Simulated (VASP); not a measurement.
# Ti (Cmcm) in VASP: single point with r2SCAN

Aim: the single point of Ti with r2SCAN.

All numbers are computed with VASP 6.6.1; they aren't measurements. Logs are shortened: lines on timing, memory, paths and dates and some standing lists are left out, and cuts for length are marked.

## (1) The cell of the first run

It takes space group Cmcm (No. 63, orthorhombic). The conventional cell has a = 2.760 Å, b = 5.085 Å, c = 4.636 Å, α = 90.00°, β = 90.00°, γ = 90.00°. Ti (site symmetry m2m) has 12 Ti at 2.76 to 2.89 Å within 3.6 Å.

## (2) Single point, r2SCAN (strain -0.0600 x Voigt [1, 0, 0, 0, 0, 0])

POSCAR reads:

```
Ti
1.0
    2.7596491262      0.0000000000      0.0000000000
   -1.3798245631      2.5424747328      0.0000000000
    0.0000000000      0.0000000000      4.6361929056
Ti
2
Direct
    0.3333333333      0.6666666667      0.2500000000
    0.6666666667      0.3333333333      0.7500000000
```

INCAR.step1 reads:

```
PREC     = Accurate       # precision mode
ENCUT    = 520            # plane-wave cutoff, eV
ISMEAR   = 0              # smearing method
SIGMA    = 0.15           # smearing width, eV
LREAL    = F              # projectors in reciprocal space
LASPH    = T              # aspherical terms in the spheres
NELM     = 100            # most SCF steps
NBANDS   = 19             # bands
GGA      = PE             # functional
ALGO     = Normal         # electronic algorithm
EDIFF    = 1E-4           # SCF threshold, eV
LWAVE    = T              # write WAVECAR
LCHARG   = F              # write CHGCAR
```

INCAR.step2 reads:

```
PREC     = Accurate       # precision mode
ENCUT    = 520            # plane-wave cutoff, eV
EDIFF    = 1E-7           # SCF threshold, eV
ISMEAR   = 0              # smearing method
SIGMA    = 0.15           # smearing width, eV
LREAL    = F              # projectors in reciprocal space
LASPH    = T              # aspherical terms in the spheres
NELM     = 100            # most SCF steps
ALGO     = Normal         # electronic algorithm
ISIF     = 2              # what is computed and relaxed
LWAVE    = F              # write WAVECAR
LCHARG   = T              # write CHGCAR
METAGGA  = R2SCAN         # meta-GGA
LMIXTAU  = T            
LELF     = T              # ELF
LVHAR    = T            
NBANDS   = 19             # bands
ISTART   = 1
```

KPOINTS reads:

```
Automatic mesh
0
Gamma
  24 24 14
```

Potentials or basis: VASP PAW PBE potentials, release 64 (Ti_sv).

Started as:

```console
cat potpaw_PBE.64/Ti_sv/POTCAR > POTCAR
cp INCAR.step1 INCAR
mpirun -np 1 vasp_std > vasp.out
cp INCAR.step2 INCAR
mpirun -np 1 vasp_std > vasp.out
```

OUTCAR:

```text
PREC = Accurate
   ENCUT = 520
   EDIFF = 1E-7
   ISMEAR = 0
   LREAL = F
   LASPH = T
   NELM = 100
   ISIF = 2
   METAGGA = R2SCAN
   ISTART = 1

 ion  position               nearest neighbor table
   1  0.333  0.667  0.250-   2 2.83   2 2.83   2 2.83   2 2.83   2 2.87   2 2.87
   2  0.667  0.333  0.750-   1 2.83   1 2.83   1 2.83   1 2.83   1 2.87   1 2.87

  LATTYP: Found a base centered orthorhombic cell.
 ALAT       =     2.7596491262
 B/A-ratio  =     1.8426072421
 C/A-ratio  =     1.6799936128

  Lattice vectors:

 A1 = (   1.3798245631,  -2.5424747328,   0.0000000000)
 A2 = (   1.3798245631,   2.5424747328,   0.0000000000)
 A3 = (   0.0000000000,   0.0000000000,   4.6361929056)

Analysis of symmetry for initial positions (statically):
=====================================================================
 Subroutine PRICEL returns:
 Original cell was already a primitive cell.

 Routine SETGRP: Setting up the symmetry group for a
 base centered orthorhombic supercell.

 Subroutine GETGRP returns: Found  8 space group operations
 (whereof  4 operations were pure point group operations)
 out of a pool of  8 trial point group operations.

The static configuration has the point symmetry C_2h.
 The point group associated with its full space group is D_2h.

Analysis of symmetry for dynamics (positions and initial velocities):
=====================================================================
 Subroutine PRICEL returns:
 Original cell was already a primitive cell.

 Routine SETGRP: Setting up the symmetry group for a
 base centered orthorhombic supercell.

 Subroutine GETGRP returns: Found  8 space group operations
 (whereof  4 operations were pure point group operations)
 out of a pool of  8 trial point group operations.

The dynamic configuration has the point symmetry C_2h.
 The point group associated with its full space group is D_2h.

 Subroutine INISYM returns: Found  8 space group operations
 (whereof  4 operations are pure point group operations),
 and found     1 'primitive' translations

----------------------------------------------------------------------------------------

                                     Primitive cell

  volume of cell :      32.5291

  direct lattice vectors                    reciprocal lattice vectors
     2.759649126  0.000000000  0.000000000     0.362364907  0.196658788  0.000000000
    -1.379824563  2.542474733  0.000000000     0.000000000  0.393317576  0.000000000
     0.000000000  0.000000000  4.636192906     0.000000000  0.000000000  0.215694217

  length of vectors
     2.759649126  2.892765734  4.636192906     0.412289953  0.393317576  0.215694217

  position of ions in fractional coordinates (direct lattice)
     0.333333333  0.666666667  0.250000000
     0.666666667  0.333333333  0.750000000

  ion indices of the primitive-cell ions
   primitive index   ion index
                 1           1
                 2           2

----------------------------------------------------------------------------------------

 KPOINTS: Automatic mesh

Automatic generation of k-mesh.
 Grid dimensions read from file:
 generate k-points for:   24   24   14

 Generating k-lattice:

  Cartesian coordinates                     Fractional coordinates (reciprocal lattice)
     0.015098538  0.008194116  0.000000000     0.041666667  0.000000000  0.000000000
     0.000000000  0.016388232  0.000000000     0.000000000  0.041666667  0.000000000
     0.000000000  0.000000000  0.015406730     0.000000000  0.000000000  0.071428571

  Length of vectors
     0.017178748  0.016388232  0.015406730

  Shift w.r.t. Gamma in fractional coordinates (k-lattice)
     0.000000000  0.000000000  0.000000000

 Subroutine IBZKPT returns following result:
 ===========================================

 Found   1256 irreducible k-points:

 Following reciprocal coordinates:
            Coordinates               Weight
  0.000000  0.000000  0.000000      1.000000
  0.041667 -0.000000  0.000000      4.000000
  0.083333  0.000000  0.000000      4.000000
  0.125000 -0.000000  0.000000      4.000000
  0.166667 -0.000000  0.000000      4.000000
  0.208333 -0.000000  0.000000      4.000000
[... 16 lines left out ...]
  0.375000  0.041667  0.000000      4.000000
  0.416667  0.041667  0.000000      4.000000
 [... further k-points ...]
   k-points           NKPTS =   1256   k-points in BZ     NKDIM =   1256   number of bands    NBANDS=     19
   number of dos      NEDOS =    301   number of ions     NIONS =      2
   total plane-waves  NPLWV =  20736
   dimension x,y,z NGX =    24 NGY =   24 NGZ =   36
   dimension x,y,z NGXF=    48 NGYF=   48 NGZF=   72
   ions per type =               2
   NGX,Y,Z   is equivalent  to a cutoff of  14.46, 13.79, 12.91 a.u.
   NGXF,Y,Z  is equivalent  to a cutoff of  28.92, 27.59, 25.82 a.u.
 SYSTEM =  unknown system
   PREC   = accura    normal or accurate (medium, high low for compatibility)
   ISTART =      1    job   : 0-new  1-cont  2-samecut
   ICHARG =      0    charge: 1-file 2-atom 10-const
   ISPIN  =      1    spin polarized calculation?
   LNONCOLLINEAR =      F non collinear calculations
   LSORBIT =      F    spin-orbit coupling
   LASPH  =      T    aspherical Exc in radial PAW
   ENCUT  =  520.0 eV  38.22 Ry    6.18 a.u.   5.13  5.38  8.62*2*pi/ulx,y,z
   NELM   =    100;   NELMIN=  2; NELMDL=  0     # of ELM steps
   EDIFF  = 0.1E-06   stopping-criterion for ELM
   LREAL  =      F    real-space projection
   EDIFFG = 0.1E-05   stopping-criterion for IOM
   NSW    =      0    number of steps for IOM
   IBRION =     -1    ionic relax: 0-MD 1-quasi-New 2-CG
   NFREE  =      0    steps in history (QN), initial steepest desc. (CG)
   ISIF   =      2    stress and relaxation
   ISYM   =      2    0-nonsym 1-usesym 2-fastsym
   POTIM  = 0.5000    time-step for ionic-motion
   TEBEG  =    0.0;   TEEND  =   0.0 temperature during run
   PSTRESS=    0.0 pullay stress
   NELECT =      24.0000    total number of electrons
   NUPDOWN=      -1.0000    fix difference up-down
   EMIN   =  10.00;   EMAX   =-10.00  energy-range for DOS
   EFERMI =   0.00;   METHOD = LEGACY
   ISMEAR =     0;   SIGMA  =   0.15  broadening in eV -4-tet -1-fermi 0-gaus
   EFERMI_NEDOS =   21; number of points for ismear=-14 and -15
   IALGO  =     38    algorithm
   IMIX   =      4    mixing-type and parameters
     AMIX     =   0.40;   BMIX     =  1.00
     AMIX_MAG =   1.60;   BMIX_MAG =  1.00
  volume/ion in A,a.u.               =      16.26       109.76
  Fermi-wavevector in a.u.,A,eV,Ry     =   1.479294  2.795461 29.773786  2.188312
  Thomas-Fermi vector in A             =   2.593470
   LORBIT       =      0    0 simple, 1 ext, 2 COOP (PROOUT), +10 PAW based schemes
   METAGGA = R2SCAN    functional components
   LHFCALC =     F    Hartree Fock is set to
   AEXX    =    0.0000 exact exchange contribution
   IVDW    =     0    specifies the selected vdW correction
   LEPSILON=     F    determine dielectric tensor
   LRPA    =     F    only Hartree local field effects (RPA)
 non-spin polarized calculation
 Gauss-broadening in eV      SIGMA  =   0.15
  energy-cutoff  :      520.00
  volume of cell :       32.53
 maximum number of plane-waves:       896
 NGX is ok and might be reduce to    24

 number of electron      24.0000005 magnetization

 Free energy of the ion-electron system (eV)
  ---------------------------------------------------
  ext. energy  EPLUGINS =         0.00000000
  ---------------------------------------------------
  free energy    TOTEN  =       -25.81164419 eV

  energy without entropy =      -25.79204648  energy(sigma->0) =      -25.80184534

 E-fermi :   9.0922     XC(G=0): -12.7359

 val. band max:        9.0906987796   @ k =   0.2917   0.3333   0.2143
 cond. band min:       9.0931824795   @ k =   0.2500   0.3333   0.3571
 fundamental gap:      0.0024836999
 Fermi energy:         9.0921830028

 k-point     1 :       0.0000    0.0000    0.0000
  band No.  band energies     occupation
      1     -49.9869      2.00000
      2     -49.8179      2.00000
      3     -25.6057      2.00000
      4     -24.8259      2.00000
      5     -24.7546      2.00000
      6     -24.7439      2.00000
[... 11 lines left out ...]
     18      11.3481      0.00000
     19      12.6955      0.00000

 k-point     2 :       0.0417   -0.0000    0.0000
  band No.  band energies     occupation
      1     -49.9841      2.00000
      2     -49.8165      2.00000
      3     -25.6004      2.00000
      4     -24.8304      2.00000
      5     -24.7671      2.00000
      6     -24.7455      2.00000
[... 11 lines left out ...]
     18      11.2950      0.00000
     19      12.7372      0.00000

 k-point     3 :       0.0833    0.0000    0.0000
  band No.  band energies     occupation
      1     -49.9761      2.00000
      2     -49.8124      2.00000
      3     -25.5849      2.00000
      4     -24.8453      2.00000
      5     -24.7999      2.00000
      6     -24.7503      2.00000
[... 11 lines left out ...]
     18      11.1629      0.00000
     19      12.8026      0.00000

 k-point     4 :       0.1250   -0.0000    0.0000
  band No.  band energies     occupation
      1     -49.9633      2.00000
      2     -49.8060      2.00000
      3     -25.5596      2.00000
      4     -24.8822      2.00000
      5     -24.8373      2.00000
      6     -24.7739      2.00000
[... 11 lines left out ...]
     18      10.9888      0.00000
     19      12.8723      0.00000

 k-point     5 :       0.1667   -0.0000    0.0000
  band No.  band energies     occupation
      1     -49.9463      2.00000
      2     -49.7978      2.00000
      3     -25.5256      2.00000
      4     -24.9506      2.00000
      5     -24.8649      2.00000
      6     -24.8438      2.00000
[... 11 lines left out ...]
     18      11.0684      0.00000
     19      12.9409      0.00000
[... 334 lines left out ...]
      2     -49.7682      2.00000
      3     -25.3601      2.00000
      4     -25.2559      2.00000
      5     -25.1301      2.00000
      6     -24.9636      2.00000
[... 11 lines left out ...]
     18      12.2792      0.00000
     19      13.0921      0.00000

 k-point    22 :       0.3333    0.0417    0.0000
  band No.  band energies     occupation
      1     -49.8485      2.00000
      2     -49.7620      2.00000
      3     -25.3385      2.00000
      4     -25.3074      2.00000
      5     -25.2047      2.00000
      6     -24.9853      2.00000
[... 11 lines left out ...]
     18      12.6285      0.00000
     19      13.1135      0.00000

 k-point    23 :       0.3750    0.0417    0.0000
  band No.  band energies     occupation
      1     -49.8291      2.00000
      2     -49.7581      2.00000
      3     -25.4069      2.00000
      4     -25.2671      2.00000
      5     -25.2574      2.00000
      6     -25.0014      2.00000
[... 11 lines left out ...]
     18      12.9865      0.00000
     19      13.1281      0.00000

 k-point    24 :       0.4167    0.0417    0.0000
  band No.  band energies     occupation
      1     -49.8138      2.00000
      2     -49.7565      2.00000
      3     -25.4566      2.00000
      4     -25.3132      2.00000
      5     -25.2152      2.00000
      6     -25.0115      2.00000
[... 11 lines left out ...]
     18      13.1373      0.00000
     19      13.4735      0.00000

 [... further k-points ...]

------------------------ aborting loop because EDIFF is reached ----------------------------------------

  FORCE on cell =-STRESS in cart. coord.  units (eV):
  Direction    XX          YY          ZZ          XY          YZ          ZX
  --------------------------------------------------------------------------------------
  -------------------------------------------------------------------------------------
  Total        3.1168816      0.9705076      1.1698373      0.0000000     -0.0000000      0.0000000
  in kB      153.5178504     47.8010589     57.6187778      0.0000000     -0.0000000      0.0000000
  external PRESSURE =      86.3125624 kB  Pullay stress =       0.0000000 kB

 VOLUME and BASIS-vectors are now :
 -----------------------------------------------------------------------------
  energy-cutoff  :      520.00
  volume of cell :       32.53
      direct lattice vectors                 reciprocal lattice vectors
     2.759649126  0.000000000  0.000000000     0.362364907  0.196658788  0.000000000
    -1.379824563  2.542474733  0.000000000     0.000000000  0.393317576  0.000000000
     0.000000000  0.000000000  4.636192906     0.000000000  0.000000000  0.215694217

 POSITION                                       TOTAL-FORCE (eV/Angst)
 -----------------------------------------------------------------------------------
     -0.00000      1.69498      1.15905         0.000000      0.186007     -0.000000
      1.37982      0.84749      3.47714        -0.000000     -0.186007      0.000000
 -----------------------------------------------------------------------------------
    total drift:                               -0.000000      0.000000     -0.000000

  FREE ENERGIE OF THE ION-ELECTRON SYSTEM (eV)
  ---------------------------------------------------
  free  energy   TOTEN  =       -25.8116441948 eV

  energy  without entropy=      -25.7920464787  energy(sigma->0) =      -25.80184534
```

Run time: 1.6 h. Hardware: 1 thread of Oxide Virtual Turin-like, shared host; peak memory 0.64 GiB.

What came out:

```yaml
Free_energy: -25.8116 eV
Pressure: 8.6 GPa
Largest_force: 0.186 eV/Å
Band_gap_on_the_k_mesh: zero (bands 12 and 13 overlap by 1.10 eV)
```

Forces in eV/Å, atoms in the order of the input:
```
Ti   0.000  0.186  0.000
Ti   0.000 -0.186  0.000
```

Caveat: the cell differs from its parent crystal (strain -0.0600 x Voigt [1, 0, 0, 0, 0, 0]); the stress differs along the axes, from 5 to 15 GPa; the PAW data sets were made with another functional, which shifts forces and pressure a little.
